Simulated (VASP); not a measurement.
# LaB6 (Pm-3m) in VASP: notebook

Runs on LaB6. Level: PBE. Tasks: relaxation of the atoms.

All numbers are computed with VASP 6.6.1; they aren't measurements. Logs are shortened: lines on timing, memory, paths and dates and some standing lists are left out, and cuts for length are marked.

### 1 The cell of the first run

The structure is cubic, space group Pm-3m (No. 221). The conventional cell has a = 4.182 Å, b = 4.182 Å, c = 4.182 Å, α = 90.00°, β = 90.00°, γ = 90.00°. La (site symmetry m-3m) has 24 B at 3.07 Å within 4.0 Å. Within 2.2 Å of B (site symmetry 4mm) lie 5 B at 1.67 to 1.78 Å.

### 2 Relaxation of the atoms, PBE (10.45 Å³/atom)

INCAR reads:

```
ALGO = Normal
EDIFF = 1E-6
EDIFFG = -0.01
ENCUT = 520
GGA = PE
IBRION = 2
ISIF = 2
ISMEAR = 0
LASPH = True
LCHARG = False
LREAL = False
LWAVE = False
NELM = 60
NSW = 60
PREC = Accurate
SIGMA = 0.05
```

KPOINTS reads:

```
k-points
0
Gamma
  8 8 8
```

POSCAR reads:

```
LaB6
1.0
    4.1824905964      0.0000000000      0.0000000000
    0.0000000000      4.1824905964      0.0000000000
    0.0000000000      0.0000000000      4.1824905964
La B
1 6
Direct
    0.0000000000      0.0000000000      0.0000000000
    0.1998455931      0.5000000000      0.5000000000
    0.8001544069      0.5000000000      0.5000000000
    0.5000000000      0.5000000000      0.1998455931
    0.5000000000      0.5000000000      0.8001544069
    0.5000000000      0.1998455931      0.5000000000
    0.5000000000      0.8001544069      0.5000000000
```

Potentials or basis: VASP PAW PBE potentials, release 64 (La, B).

Command:

```console
cat potpaw_PBE.64/La/POTCAR potpaw_PBE.64/B/POTCAR > POTCAR
mpirun -np 1 vasp_std > vasp.out
```

OUTCAR:

```text
EDIFF = 1E-6
   EDIFFG = -0.01
   ENCUT = 520
   GGA = PE
   IBRION = 2
   ISIF = 2
   ISMEAR = 0
   LASPH = True
   LREAL = False
   NELM = 60
   NSW = 60
   PREC = Accurate

 ion  position               nearest neighbor table
   1  0.000  0.000  0.000-
   2  0.200  0.500  0.500-   3 1.67   4 1.78   5 1.78   6 1.78   7 1.78
   3  0.800  0.500  0.500-   2 1.67   4 1.78   5 1.78   6 1.78   7 1.78
   4  0.500  0.500  0.200-   5 1.67   3 1.78   2 1.78   6 1.78   7 1.78
   5  0.500  0.500  0.800-   4 1.67   3 1.78   2 1.78   6 1.78   7 1.78
   6  0.500  0.200  0.500-   7 1.67   3 1.78   4 1.78   5 1.78   2 1.78
   7  0.500  0.800  0.500-   6 1.67   3 1.78   4 1.78   5 1.78   2 1.78

  LATTYP: Found a simple cubic cell.
 ALAT       =     4.1824905964

  Lattice vectors:

 A1 = (   4.1824905964,   0.0000000000,   0.0000000000)
 A2 = (   0.0000000000,   4.1824905964,   0.0000000000)
 A3 = (   0.0000000000,   0.0000000000,   4.1824905964)

Analysis of symmetry for initial positions (statically):
=====================================================================
 Subroutine PRICEL returns:
 Original cell was already a primitive cell.

 Routine SETGRP: Setting up the symmetry group for a
 simple cubic supercell.

 Subroutine GETGRP returns: Found 48 space group operations
 (whereof 48 operations were pure point group operations)
 out of a pool of 48 trial point group operations.

The static configuration has the point symmetry O_h .

Analysis of symmetry for dynamics (positions and initial velocities):
=====================================================================
 Subroutine PRICEL returns:
 Original cell was already a primitive cell.

 Routine SETGRP: Setting up the symmetry group for a
 simple cubic supercell.

 Subroutine GETGRP returns: Found 48 space group operations
 (whereof 48 operations were pure point group operations)
 out of a pool of 48 trial point group operations.

The dynamic configuration has the point symmetry O_h .

 Subroutine INISYM returns: Found 48 space group operations
 (whereof 48 operations are pure point group operations),
 and found     1 'primitive' translations

----------------------------------------------------------------------------------------

                                     Primitive cell

  volume of cell :      73.1653

  direct lattice vectors                    reciprocal lattice vectors
     4.182490596  0.000000000  0.000000000     0.239091990  0.000000000  0.000000000
     0.000000000  4.182490596  0.000000000     0.000000000  0.239091990  0.000000000
     0.000000000  0.000000000  4.182490596     0.000000000  0.000000000  0.239091990

  length of vectors
     4.182490596  4.182490596  4.182490596     0.239091990  0.239091990  0.239091990

  position of ions in fractional coordinates (direct lattice)
     0.000000000  0.000000000  0.000000000
     0.199845593  0.500000000  0.500000000
     0.800154407  0.500000000  0.500000000
     0.500000000  0.500000000  0.199845593
     0.500000000  0.500000000  0.800154407
     0.500000000  0.199845593  0.500000000
     0.500000000  0.800154407  0.500000000

  ion indices of the primitive-cell ions
   primitive index   ion index
                 1           1
                 2           2
                 3           3
                 4           4
                 5           5
                 6           6
                 7           7

----------------------------------------------------------------------------------------

 KPOINTS: k-points

Automatic generation of k-mesh.
 Grid dimensions read from file:
 generate k-points for:    8    8    8

 Generating k-lattice:

  Cartesian coordinates                     Fractional coordinates (reciprocal lattice)
     0.029886499  0.000000000  0.000000000     0.125000000  0.000000000  0.000000000
     0.000000000  0.029886499  0.000000000     0.000000000  0.125000000  0.000000000
     0.000000000  0.000000000  0.029886499     0.000000000  0.000000000  0.125000000

  Length of vectors
     0.029886499  0.029886499  0.029886499

  Shift w.r.t. Gamma in fractional coordinates (k-lattice)
     0.000000000  0.000000000  0.000000000

 Subroutine IBZKPT returns following result:
 ===========================================

 Found     35 irreducible k-points:

 Following reciprocal coordinates:
            Coordinates               Weight
  0.000000  0.000000  0.000000      1.000000
  0.125000  0.000000  0.000000      6.000000
  0.250000  0.000000  0.000000      6.000000
  0.375000  0.000000  0.000000      6.000000
  0.500000  0.000000  0.000000      3.000000
  0.125000  0.125000  0.000000     12.000000
[... 16 lines left out ...]
  0.375000  0.375000  0.125000     24.000000
  0.500000  0.375000  0.125000     24.000000
 [... further k-points ...]
   k-points           NKPTS =     35   k-points in BZ     NKDIM =     35   number of bands    NBANDS=     18
   number of dos      NEDOS =    301   number of ions     NIONS =      7
   total plane-waves  NPLWV =  32768
   dimension x,y,z NGX =    32 NGY =   32 NGZ =   32
   dimension x,y,z NGXF=    64 NGYF=   64 NGZF=   64
   ions per type =               1   6
   NGX,Y,Z   is equivalent  to a cutoff of  12.72, 12.72, 12.72 a.u.
   NGXF,Y,Z  is equivalent  to a cutoff of  25.44, 25.44, 25.44 a.u.
 SYSTEM =  unknown system
   PREC   = accura    normal or accurate (medium, high low for compatibility)
   ISTART =      0    job   : 0-new  1-cont  2-samecut
   ICHARG =      2    charge: 1-file 2-atom 10-const
   ISPIN  =      1    spin polarized calculation?
   LNONCOLLINEAR =      F non collinear calculations
   LSORBIT =      F    spin-orbit coupling
   LASPH  =      T    aspherical Exc in radial PAW
   ENCUT  =  520.0 eV  38.22 Ry    6.18 a.u.   7.78  7.78  7.78*2*pi/ulx,y,z
   NELM   =     60;   NELMIN=  2; NELMDL= -5     # of ELM steps
   EDIFF  = 0.1E-05   stopping-criterion for ELM
   LREAL  =      F    real-space projection
   EDIFFG = -.1E-01   stopping-criterion for IOM
   NSW    =     60    number of steps for IOM
   IBRION =      2    ionic relax: 0-MD 1-quasi-New 2-CG
   NFREE  =      1    steps in history (QN), initial steepest desc. (CG)
   ISIF   =      2    stress and relaxation
   ISYM   =      2    0-nonsym 1-usesym 2-fastsym
   POTIM  = 0.5000    time-step for ionic-motion
   TEBEG  =    0.0;   TEEND  =   0.0 temperature during run
   PSTRESS=    0.0 pullay stress
   NELECT =      29.0000    total number of electrons
   NUPDOWN=      -1.0000    fix difference up-down
   EMIN   =  10.00;   EMAX   =-10.00  energy-range for DOS
   EFERMI =   0.00;   METHOD = LEGACY
   ISMEAR =     0;   SIGMA  =   0.05  broadening in eV -4-tet -1-fermi 0-gaus
   EFERMI_NEDOS =   21; number of points for ismear=-14 and -15
   IALGO  =     38    algorithm
   IMIX   =      4    mixing-type and parameters
     AMIX     =   0.40;   BMIX     =  1.00
     AMIX_MAG =   1.60;   BMIX_MAG =  1.00
  volume/ion in A,a.u.               =      10.45        70.53
  Fermi-wavevector in a.u.,A,eV,Ry     =   1.202558  2.272504 19.675992  1.446145
  Thomas-Fermi vector in A             =   2.338336
   LORBIT       =      0    0 simple, 1 ext, 2 COOP (PROOUT), +10 PAW based schemes
   GGA     = PE    functional components
   LHFCALC =     F    Hartree Fock is set to
   AEXX    =    0.0000 exact exchange contribution
   IVDW    =     0    specifies the selected vdW correction
   LEPSILON=     F    determine dielectric tensor
   LRPA    =     F    only Hartree local field effects (RPA)
 conjugate gradient relaxation of ions
 non-spin polarized calculation
 Gauss-broadening in eV      SIGMA  =   0.05
  energy-cutoff  :      520.00
  volume of cell :       73.17
 maximum number of plane-waves:      1996
 NGX is ok and might be reduce to    32

--------------------------------------- Ionic step        1  -------------------------------------------

 number of electron      29.0000002 magnetization

 Free energy of the ion-electron system (eV)
  ---------------------------------------------------
  ext. energy  EPLUGINS =         0.00000000
  ---------------------------------------------------
  free energy    TOTEN  =       -49.03790065 eV

  energy without entropy =      -49.03689772  energy(sigma->0) =      -49.03739919

------------------------ aborting loop because EDIFF is reached ----------------------------------------

  FORCE on cell =-STRESS in cart. coord.  units (eV):
  Direction    XX          YY          ZZ          XY          YZ          ZX
  --------------------------------------------------------------------------------------
  -------------------------------------------------------------------------------------
  Total       -1.5904981     -1.5904981     -1.5904981      0.0000000      0.0000000     -0.0000000
  in kB      -34.8288256    -34.8288256    -34.8288256      0.0000000      0.0000000     -0.0000000
  external PRESSURE =     -34.8288256 kB  Pullay stress =       0.0000000 kB
[... 67 lines left out ...]
  energy  without entropy=      -49.0365322908  energy(sigma->0) =      -49.03702717

--------------------------------------- Ionic step        3  -------------------------------------------

 number of electron      29.0000002 magnetization

 Free energy of the ion-electron system (eV)
  ---------------------------------------------------
  ext. energy  EPLUGINS =         0.00000000
  ---------------------------------------------------
  free energy    TOTEN  =       -49.03804982 eV

  energy without entropy =      -49.03705195  energy(sigma->0) =      -49.03755089

 E-fermi :   8.3407     XC(G=0): -11.1727

 val. band max:        8.2137296570   @ k =   0.3750   0.2500   0.1250
 cond. band min:       8.3440914800   @ k =   0.2500   0.2500   0.0000
 fundamental gap:      0.1303618230
 Fermi energy:         8.3407369097

 k-point     1 :       0.0000    0.0000    0.0000
  band No.  band energies     occupation
      1     -24.7518      2.00000
      2      -8.4631      2.00000
      3      -8.4631      2.00000
      4      -8.4631      2.00000
      5      -7.0212      2.00000
      6       0.5693      2.00000
[... 10 lines left out ...]
     17       8.6043      0.00000
     18       9.8605      0.00000
[... 466 lines left out ...]
      2      -8.8854      2.00000
      3      -8.7756      2.00000
      4      -8.4003      2.00000
      5      -6.4003      2.00000
      6      -1.2132      2.00000
[... 10 lines left out ...]
     17      10.1807      0.00000
     18      10.2004      0.00000

 [... further k-points ...]
[... 5 lines left out ...]
  --------------------------------------------------------------------------------------
  -------------------------------------------------------------------------------------
  Total       -1.5687499     -1.5687499     -1.5687499     -0.0000000      0.0000000     -0.0000000
  in kB      -34.3525815    -34.3525815    -34.3525815     -0.0000000      0.0000000     -0.0000000
  external PRESSURE =     -34.3525815 kB  Pullay stress =       0.0000000 kB
[... 22 lines left out ...]
  FREE ENERGIE OF THE ION-ELECTRON SYSTEM (eV)
  ---------------------------------------------------
  free  energy   TOTEN  =       -49.0380498183 eV

  energy  without entropy=      -49.0370519536  energy(sigma->0) =      -49.03755089

 reached required accuracy - stopping structural energy minimisation
```

It took 54 s on 1 thread of AMD EPYC 9R45 (Zen 5), shared host; peak memory 0.18 GiB.

Results:

```yaml
Free_energy: -49.0380 eV
Energy_gained_by_relaxing: 0.0 meV/atom
Ionic_steps: 3
Pressure_after_relaxing: -3.4 GPa
Band_gap_on_the_k_mesh: zero (an odd number of electrons rules out a gap without spin polarisation)
```

The path:
```tsv
step	energy change (eV)	largest force (eV/Å)	pressure (GPa)
1	0.0000	0.0546	-3.48
2	0.0004	0.1031	-3.36
3	-0.0001	0.0002	-3.44
```

Final structure:
```
CELL_PARAMETERS angstrom
4.18249 0.00000 0.00000
0.00000 4.18249 0.00000
0.00000 0.00000 4.18249
ATOMIC_POSITIONS crystal
La 0.00000 0.00000 0.00000
B 0.20006 0.50000 0.50000
B 0.79994 0.50000 0.50000
B 0.50000 0.50000 0.20006
B 0.50000 0.50000 0.79994
B 0.50000 0.20006 0.50000
B 0.50000 0.79994 0.50000
```

Caveat: spin-orbit coupling is left out, which moves the levels of the heavy elements; an odd number of electrons without spin polarisation forces a metal; a magnetic or distorted state may lie lower.

### 3 Relaxation of the atoms, PBE (10.66 Å³/atom)

This run uses another cell than the first one, of 10.66 Å³/atom.

INCAR reads:

```
SYSTEM = LaB6
PREC = Accurate
ENCUT = 520
EDIFF = 1E-6
ISMEAR = 0
SIGMA = 0.05
LREAL = .FALSE.
LASPH = .TRUE.
NELM = 100
ALGO = Normal
ISIF = 2
LWAVE = .FALSE.
LCHARG = .FALSE.
GGA = PE
IBRION = 2
NSW = 60
EDIFFG = -0.01
```

KPOINTS reads:

```
Automatic mesh
0
G
  8 8 8
  0 0 0
```

POSCAR reads:

```
LaB6
1.0
    4.2096503872      0.0000000000      0.0000000000
    0.0000000000      4.2096503872      0.0000000000
    0.0000000000      0.0000000000      4.2096503872
La B
1 6
Direct
    0.0000000000      0.0000000000      0.0000000000
    0.2001268663      0.5000000000      0.5000000000
    0.7998731337      0.5000000000      0.5000000000
    0.5000000000      0.5000000000      0.2001268663
    0.5000000000      0.5000000000      0.7998731337
    0.5000000000      0.2001268663      0.5000000000
    0.5000000000      0.7998731337      0.5000000000
```

Potentials or basis: VASP PAW PBE potentials, release 64 (La, B).

Command:

```console
cat potpaw_PBE.64/La/POTCAR potpaw_PBE.64/B/POTCAR > POTCAR
mpirun -np 1 vasp_std > vasp.out
```

Wall time 52 s (1 thread of AMD EPYC 9R45 (Zen 5), shared host); peak memory 0.19 GiB.

Results (log left out):

* Free energy: -48.9942 eV
* Energy gained by relaxing: 0.0 meV/atom
* Ionic steps: 3
* Pressure after relaxing: -6.5 GPa
* Band gap on the k mesh: zero (an odd number of electrons rules out a gap without spin polarisation)

The path:
| step | energy change (eV) | largest force (eV/Å) | pressure (GPa) |
| --- | --- | --- | --- |
| 1 | 0.0000 | 0.0551 | -6.51 |
| 2 | 0.0003 | 0.0953 | -6.38 |
| 3 | -0.0002 | 0.0001 | -6.45 |

Final structure:
```
La B
1.0
     4.20965    0.00000    0.00000
     0.00000    4.20965    0.00000
     0.00000    0.00000    4.20965
La B
1 6
Cartesian
  0.0000 0.0000 0.0000
  0.8434 2.1048 2.1048
  3.3662 2.1048 2.1048
  2.1048 2.1048 0.8434
  2.1048 2.1048 3.3662
  2.1048 0.8434 2.1048
  2.1048 3.3662 2.1048
```

Levels at points of the mesh, in eV from the Fermi level:
| k point | band 12 | band 13 | band 14 | band 15 | band 16 | band 17 |
| --- | --- | --- | --- | --- | --- | --- |
| (0.00, 0.00, 0.00) | -1.79 | -1.79 | -1.79 | 0.26 | 0.26 | 0.26 |
| (0.50, 0.00, 0.00) | -3.36 | -3.09 | -2.31 | -1.43 | 1.38 | 1.53 |
| (0.50, 0.50, 0.00) | -4.27 | -2.79 | -2.79 | 0.99 | 0.99 | 1.83 |
| (0.50, 0.50, 0.50) | -2.33 | -2.33 | -2.33 | 1.38 | 1.64 | 1.64 |

Caveat: spin-orbit coupling is left out, which moves the levels of the heavy elements; an odd number of electrons without spin polarisation forces a metal; a magnetic or distorted state may lie lower.

The gap in the log of VASP goes by the Fermi energy; the results here count the filled bands.